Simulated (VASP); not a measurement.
Mo2W3: single point with PBE

The system is Mo2W3.

```
Mo W
1.0
     4.63475    0.00000    0.00000
     0.00000    4.63475    0.00000
     0.00000    0.00000    4.63475
Mo W
2 3
Direct
  0.50000 0.50000 0.50000
  0.00000 0.00000 0.00000
  0.50000 0.00000 0.00000
  0.00000 0.50000 0.00000
  0.00000 0.00000 0.50000
```

The cell was generated, and may not be a known phase.

```yaml
Program: VASP 6.6.1
Task: single point
Functional: PBE
Potentials_or_basis: VASP PAW PBE potentials, release 64 (Mo_sv, W_sv)
Cutoff: 500 eV
k_mesh: 4 × 4 × 4
Occupations: gaussian, width 0.2 eV
Spin: no spin polarisation
```

```
Pressure               : 1.1 GPa
Band gap on the k mesh : zero (bands 35 and 36 overlap by 1.72 eV)
```

Levels at points of the mesh, in eV from the Fermi level:
| k point | band 33 | band 34 | band 35 | band 36 | band 37 | band 38 |
| --- | --- | --- | --- | --- | --- | --- |
| (0.00, 0.00, 0.00) | 1.32 | 1.32 | 1.32 | 1.44 | 1.44 | 2.37 |
| (0.50, 0.00, 0.00) | -0.21 | 0.05 | 0.05 | 0.23 | 0.23 | 0.48 |
| (0.50, 0.50, 0.00) | -0.90 | -0.09 | -0.09 | -0.03 | 0.15 | 0.15 |
| (0.50, 0.50, 0.50) | -0.49 | -0.49 | -0.49 | -0.40 | -0.40 | 0.18 |

Wall time 45 s on 1 thread of Intel Xeon 8481C (shared host), peak memory 0.21 GiB.

Caveat: spin-orbit coupling is left out, which moves the levels of the heavy elements.
